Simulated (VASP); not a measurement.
# KSbF3 (Pm-3m) in VASP: electric field gradients with PBE

Aim: the electric field gradients of KSbF3 with PBE.

Everything below comes from runs of VASP 6.6.1. Logs are shortened: lines on timing, memory, paths and dates and some standing lists are left out, and cuts for length are marked.

**1. The cell of the first run**

It takes space group Pm-3m (No. 221, cubic). The conventional cell has a = 4.737 Å, b = 4.737 Å, c = 4.737 Å, α = 90.00°, β = 90.00°, γ = 90.00°. Within 4.4 Å of K (site symmetry m-3m) lie 12 F at 3.35 Å and 8 Sb at 4.10 Å. Sb (site symmetry m-3m) has 6 F at 2.37 Å within 3.1 Å. F (site symmetry 4/mmm) has 2 Sb at 2.37 Å within 3.1 Å.

**2. Electric field gradients, PBE**

The input, INCAR:

```
SYSTEM = KSbF3
PREC = Accurate ; ENCUT = 520
EDIFF = 1E-8 ; ISMEAR = -1
SIGMA = 0.15 ; LREAL = .FALSE.
LASPH = .TRUE. ; NELM = 100
ALGO = Normal ; ISIF = 2
LWAVE = .FALSE. ; LCHARG = .FALSE.
GGA = PE ; LEFG = .TRUE.
NBANDS = 26
```

The input, KPOINTS:

```
Automatic mesh
0
G
  8 8 8
  0 0 0
```

The input, POSCAR:

```
KSbF3
1.0
    4.7369067257      0.0000000000      0.0000000000
    0.0000000000      4.7369067257      0.0000000000
    0.0000000000      0.0000000000      4.7369067257
K Sb F
1 1 3
Direct
    0.0000000000      0.0000000000      0.0000000000
    0.5000000000      0.5000000000      0.5000000000
    0.5000000000      0.5000000000      0.0000000000
    0.0000000000      0.5000000000      0.5000000000
    0.5000000000      0.0000000000      0.5000000000
```

Potentials or basis: VASP PAW PBE potentials, release 64 (K_sv, Sb, F).

The run is started by

```console
> cat potpaw_PBE.64/K_sv/POTCAR potpaw_PBE.64/Sb/POTCAR potpaw_PBE.64/F/POTCAR > POTCAR
> mpirun -np 1 vasp_std > vasp.out
```

OUTCAR:

```text
SYSTEM = KSbF3
   PREC = Accurate
   ENCUT = 520
   EDIFF = 1E-8
   ISMEAR = -1
   LREAL = .FALSE.
   LASPH = .TRUE.
   NELM = 100
   ISIF = 2
   GGA = PE

 ion  position               nearest neighbor table
   1  0.000  0.000  0.000-
   2  0.500  0.500  0.500-   3 2.37   4 2.37   5 2.37   3 2.37   5 2.37   4 2.37
   3  0.500  0.500  0.000-   2 2.37   2 2.37
   4  0.000  0.500  0.500-   2 2.37   2 2.37
   5  0.500  0.000  0.500-   2 2.37   2 2.37

  LATTYP: Found a simple cubic cell.
 ALAT       =     4.7369067257

  Lattice vectors:

 A1 = (   4.7369067257,   0.0000000000,   0.0000000000)
 A2 = (   0.0000000000,   4.7369067257,   0.0000000000)
 A3 = (   0.0000000000,   0.0000000000,   4.7369067257)

Analysis of symmetry for initial positions (statically):
=====================================================================
 Subroutine PRICEL returns:
 Original cell was already a primitive cell.

 Routine SETGRP: Setting up the symmetry group for a
 simple cubic supercell.

 Subroutine GETGRP returns: Found 48 space group operations
 (whereof 48 operations were pure point group operations)
 out of a pool of 48 trial point group operations.

The static configuration has the point symmetry O_h .

Analysis of symmetry for dynamics (positions and initial velocities):
=====================================================================
 Subroutine PRICEL returns:
 Original cell was already a primitive cell.

 Routine SETGRP: Setting up the symmetry group for a
 simple cubic supercell.

 Subroutine GETGRP returns: Found 48 space group operations
 (whereof 48 operations were pure point group operations)
 out of a pool of 48 trial point group operations.

The dynamic configuration has the point symmetry O_h .

 Subroutine INISYM returns: Found 48 space group operations
 (whereof 48 operations are pure point group operations),
 and found     1 'primitive' translations

----------------------------------------------------------------------------------------

                                     Primitive cell

  volume of cell :     106.2881

  direct lattice vectors                    reciprocal lattice vectors
     4.736906726  0.000000000  0.000000000     0.211108231  0.000000000  0.000000000
     0.000000000  4.736906726  0.000000000     0.000000000  0.211108231  0.000000000
     0.000000000  0.000000000  4.736906726     0.000000000  0.000000000  0.211108231

  length of vectors
     4.736906726  4.736906726  4.736906726     0.211108231  0.211108231  0.211108231

  position of ions in fractional coordinates (direct lattice)
     0.000000000  0.000000000  0.000000000
     0.500000000  0.500000000  0.500000000
     0.500000000  0.500000000  0.000000000
     0.000000000  0.500000000  0.500000000
     0.500000000  0.000000000  0.500000000

  ion indices of the primitive-cell ions
   primitive index   ion index
                 1           1
                 2           2
                 3           3
                 4           4
                 5           5

----------------------------------------------------------------------------------------

 KPOINTS: Automatic mesh

Automatic generation of k-mesh.
 Grid dimensions read from file:
 generate k-points for:    8    8    8

 Generating k-lattice:

  Cartesian coordinates                     Fractional coordinates (reciprocal lattice)
     0.026388529  0.000000000  0.000000000     0.125000000  0.000000000  0.000000000
     0.000000000  0.026388529  0.000000000     0.000000000  0.125000000  0.000000000
     0.000000000  0.000000000  0.026388529     0.000000000  0.000000000  0.125000000

  Length of vectors
     0.026388529  0.026388529  0.026388529

  Shift w.r.t. Gamma in fractional coordinates (k-lattice)
     0.000000000  0.000000000  0.000000000

[... 34 lines left out ...]
   total plane-waves  NPLWV =  46656
   dimension x,y,z NGX =    36 NGY =   36 NGZ =   36
   dimension x,y,z NGXF=    72 NGYF=   72 NGZF=   72
   ions per type =               1   1   3
   NGX,Y,Z   is equivalent  to a cutoff of  12.63, 12.63, 12.63 a.u.
   NGXF,Y,Z  is equivalent  to a cutoff of  25.27, 25.27, 25.27 a.u.
 SYSTEM =  KSbF3
   PREC   = accura    normal or accurate (medium, high low for compatibility)
   ISTART =      0    job   : 0-new  1-cont  2-samecut
   ICHARG =      2    charge: 1-file 2-atom 10-const
   ISPIN  =      1    spin polarized calculation?
   LNONCOLLINEAR =      F non collinear calculations
   LSORBIT =      F    spin-orbit coupling
   LASPH  =      T    aspherical Exc in radial PAW
   ENCUT  =  520.0 eV  38.22 Ry    6.18 a.u.   8.81  8.81  8.81*2*pi/ulx,y,z
   NELM   =    100;   NELMIN=  2; NELMDL= -5     # of ELM steps
   EDIFF  = 0.1E-07   stopping-criterion for ELM
   LREAL  =      F    real-space projection
   EDIFFG = 0.1E-06   stopping-criterion for IOM
   NSW    =      0    number of steps for IOM
   IBRION =     -1    ionic relax: 0-MD 1-quasi-New 2-CG
   NFREE  =      0    steps in history (QN), initial steepest desc. (CG)
   ISIF   =      2    stress and relaxation
   ISYM   =      2    0-nonsym 1-usesym 2-fastsym
   POTIM  = 0.5000    time-step for ionic-motion
   TEBEG  =    0.0;   TEEND  =   0.0 temperature during run
   PSTRESS=    0.0 pullay stress
   NELECT =      35.0000    total number of electrons
   NUPDOWN=      -1.0000    fix difference up-down
   EMIN   =  10.00;   EMAX   =-10.00  energy-range for DOS
   EFERMI =   0.00;   METHOD = LEGACY
   ISMEAR =    -1;   SIGMA  =   0.15  broadening in eV -4-tet -1-fermi 0-gaus
   EFERMI_NEDOS =   21; number of points for ismear=-14 and -15
   IALGO  =     38    algorithm
   IMIX   =      4    mixing-type and parameters
     AMIX     =   0.40;   BMIX     =  1.00
     AMIX_MAG =   1.60;   BMIX_MAG =  1.00
  volume/ion in A,a.u.               =      21.26       143.45
  Fermi-wavevector in a.u.,A,eV,Ry     =   1.130497  2.136329 17.388559  1.278023
  Thomas-Fermi vector in A             =   2.267193
   LORBIT       =      0    0 simple, 1 ext, 2 COOP (PROOUT), +10 PAW based schemes
   GGA     = PE    functional components
   LHFCALC =     F    Hartree Fock is set to
   AEXX    =    0.0000 exact exchange contribution
   IVDW    =     0    specifies the selected vdW correction
   LEPSILON=     F    determine dielectric tensor
   LRPA    =     F    only Hartree local field effects (RPA)
 non-spin polarized calculation
  energy-cutoff  :      520.00
  volume of cell :      106.29
 maximum number of plane-waves:      2897
 NGX is ok and might be reduce to    36

 number of electron      34.9999966 magnetization

 Free energy of the ion-electron system (eV)
  ---------------------------------------------------
  ext. energy  EPLUGINS =         0.00000000
  ---------------------------------------------------
  free energy    TOTEN  =       -20.68508534 eV

  energy without entropy =      -20.51745068  energy(sigma->0) =      -20.60126801

 E-fermi :   3.4349     XC(G=0):  -8.1204

 val. band max:        3.3645616946   @ k =   0.5000   0.5000   0.3750
 cond. band min:       3.4854006643   @ k =   0.3750   0.3750   0.2500
 fundamental gap:      0.1208389698
 Fermi energy:         3.4348649827

 k-point     1 :       0.0000    0.0000    0.0000
  band No.  band energies     occupation
      1     -28.6557      2.00000
      2     -21.4954      2.00000
      3     -21.1797      2.00000
      4     -21.1797      2.00000
      5     -12.1116      2.00000
      6     -12.1116      2.00000
[... 685 lines left out ...]
     25       8.9819      0.00000
     26       9.5039      0.00000

 [... further k-points ...]
[... 5 lines left out ...]
  --------------------------------------------------------------------------------------
  -------------------------------------------------------------------------------------
  Total       -0.3645200     -0.3645200     -0.3645200     -0.0000000     -0.0000000      0.0000000
  in kB       -5.4947431     -5.4947431     -5.4947431     -0.0000000     -0.0000000      0.0000000
  external PRESSURE =      -5.4947431 kB  Pullay stress =       0.0000000 kB

 VOLUME and BASIS-vectors are now :
 -----------------------------------------------------------------------------
  energy-cutoff  :      520.00
  volume of cell :      106.29
      direct lattice vectors                 reciprocal lattice vectors
     4.736906726  0.000000000  0.000000000     0.211108231  0.000000000  0.000000000
     0.000000000  4.736906726  0.000000000     0.000000000  0.211108231  0.000000000
     0.000000000  0.000000000  4.736906726     0.000000000  0.000000000  0.211108231

 POSITION                                       TOTAL-FORCE (eV/Angst)
 -----------------------------------------------------------------------------------
      0.00000      0.00000      0.00000         0.000000      0.000000      0.000000
      2.36845      2.36845      2.36845         0.000000      0.000000      0.000000
      2.36845      2.36845      0.00000         0.000000      0.000000      0.000000
      0.00000      2.36845      2.36845         0.000000      0.000000      0.000000
      2.36845      0.00000      2.36845         0.000000      0.000000      0.000000
 -----------------------------------------------------------------------------------
    total drift:                                0.000000      0.000000      0.000000

  FREE ENERGIE OF THE ION-ELECTRON SYSTEM (eV)
  ---------------------------------------------------
  free  energy   TOTEN  =       -20.6850853409 eV

  energy  without entropy=      -20.5174506811  energy(sigma->0) =      -20.60126801

 Electric field gradients (V/A^2)
---------------------------------------------------------------------
 ion       V_xx      V_yy      V_zz      V_xy      V_xz      V_yz
---------------------------------------------------------------------
   1       0.000     0.000    -0.000    -0.000     0.000     0.000
   2      -0.000    -0.000    -0.000    -0.000     0.000     0.000
   3     -50.018   -50.018   100.036     0.000    -0.000    -0.000
   4     100.036   -50.018   -50.018     0.000     0.000    -0.000
   5     -50.018   100.036   -50.018     0.000    -0.000    -0.000
---------------------------------------------------------------------

 Electric field gradients after diagonalization (V/A^2)
 (convention: |V_zz| > |V_xx| > |V_yy|)
----------------------------------------------------------------------
 ion       V_xx      V_yy      V_zz     asymmetry (V_yy - V_xx)/ V_zz
----------------------------------------------------------------------
   1       0.000    -0.000     0.000      -0.368
   2      -0.000    -0.000    -0.000      -0.239
   3     -50.018   -50.018   100.036       0.000
   4     -50.018   -50.018   100.036       0.000
   5     -50.018   -50.018   100.036       0.000
----------------------------------------------------------------------

           NMR quadrupolar parameters

 Cq : quadrupolar parameter    Cq=e*Q*V_zz/h
 eta: asymmetry parameters     (V_yy - V_xx)/ V_zz
 Q  : nuclear electric quadrupole moment in mb (millibarn)
----------------------------------------------------------------------
 ion       Cq(MHz)       eta       Q (mb)
----------------------------------------------------------------------
   1       0.000      -0.368       1.000
   2      -0.000      -0.239       1.000
   3       0.242       0.000       1.000
   4       0.242       0.000       1.000
   5       0.242       0.000       1.000
----------------------------------------------------------------------
```

Wall time 1.8 min (1 thread of AMD EPYC 7R43 (Zen 3), shared host); peak memory 0.22 GiB.

Results:

- Free energy: -20.6851 eV
- Pressure: -0.5 GPa
- Band gap on the k mesh: zero (an odd number of electrons rules out a gap without spin polarisation)
- Largest electric field gradient by atom: K +0.0; Sb -0.0; F +100.0 V/Å²

Levels at points of the mesh, in eV from the Fermi level:
| k point | band 15 | band 16 | band 17 | band 18 | band 19 | band 20 |
| --- | --- | --- | --- | --- | --- | --- |
| (0.00, 0.00, 0.00) | -5.89 | -5.89 | -5.89 | 1.54 | 2.69 | 2.69 |
| (0.50, 0.00, 0.00) | -5.93 | -5.93 | -4.82 | -0.11 | 2.34 | 2.34 |
| (0.50, 0.50, 0.00) | -6.04 | -5.60 | -3.63 | -0.17 | -0.17 | 2.20 |
| (0.50, 0.50, 0.50) | -5.60 | -5.60 | -2.59 | -0.59 | -0.59 | -0.59 |

Electric field gradients, principal values (V/Å²):
| atom | least | middle | greatest (by size) |
| --- | --- | --- | --- |
| 1 K | 0.000 | 0.000 | 0.000 |
| 2 Sb | 0.000 | 0.000 | 0.000 |
| 3 F | -50.018 | -50.018 | 100.036 |
| 4 F | -50.018 | -50.018 | 100.036 |
| 5 F | -50.018 | -50.018 | 100.036 |

Caveat: without QUAD_EFG the Cq values of the log hold for a quadrupole moment of 1 mb, not for the nuclei; spin-orbit coupling is left out, which moves the levels of the heavy elements; an odd number of electrons without spin polarisation forces a metal; a magnetic or distorted state may lie lower.

The gap in the log of VASP goes by the Fermi energy; the results here count the filled bands.